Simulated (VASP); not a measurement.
Wanted: the native input for a VASP 6.6.1 run.

```yaml
Task: single point
Functional: PBEsol
Potentials_or_basis: VASP PAW PBE potentials, release 64 (Mo_sv)
Cutoff: 520 eV
k_mesh: 1 × 1 × 17
Occupations: gaussian, width 0.05 eV
Spin: no spin polarisation
Dipole_correction: no
Further_INCAR_settings: ALGO = Normal; EDIFF = 1e-06; NBANDS = 51
```

The structure of Mo lies in POSCAR:

```
Mo
1.0
   13.7000000000      0.0000000000      0.0000000000
    0.0000000000     14.0000000000      0.0000000000
    0.0000000000      0.0000000000      3.0678297596
Mo
6
Direct
    0.3405673374      0.5652718014      0.0000000000
    0.5667882571      0.3440271574      0.0000000000
    0.5513226220      0.5502555677      0.0000000000
    0.4486773780      0.4497444323      0.5000000000
    0.4332117429      0.6559728426      0.5000000000
    0.6594326626      0.4347281986      0.5000000000
```

One way to write it, as run:

INCAR

```
PREC = Accurate
ENCUT = 520
EDIFF = 1E-6
ISMEAR = 0
SIGMA = 0.05
LREAL = False
LASPH = True
NELM = 80
ALGO = Normal
ISIF = 2
LWAVE = False
LCHARG = False
GGA = PS
NBANDS = 51
```

KPOINTS

```
Automatic mesh
0
Gamma
  1 1 17
```

Potentials or basis: VASP PAW PBE potentials, release 64 (Mo_sv).

Launch:

```sh
$ cat potpaw_PBE.64/Mo_sv/POTCAR > POTCAR
$ mpirun -np 1 vasp_std > vasp.out
```

It gave:

```yaml
Largest_force: 0.138 eV/Å
Band_gap_on_the_k_mesh: zero (band 42 reaches -1.08 eV, above the bottom of band 43 at -1.12 eV)
```

Caveat: the PAW data sets were made with another functional, which shifts forces and pressure a little.

Run time: 7.2 min on 1 thread of Intel(R) Xeon(R) Platinum 8488C (Sapphire Rapids) (shared host), peak memory 0.67 GiB.
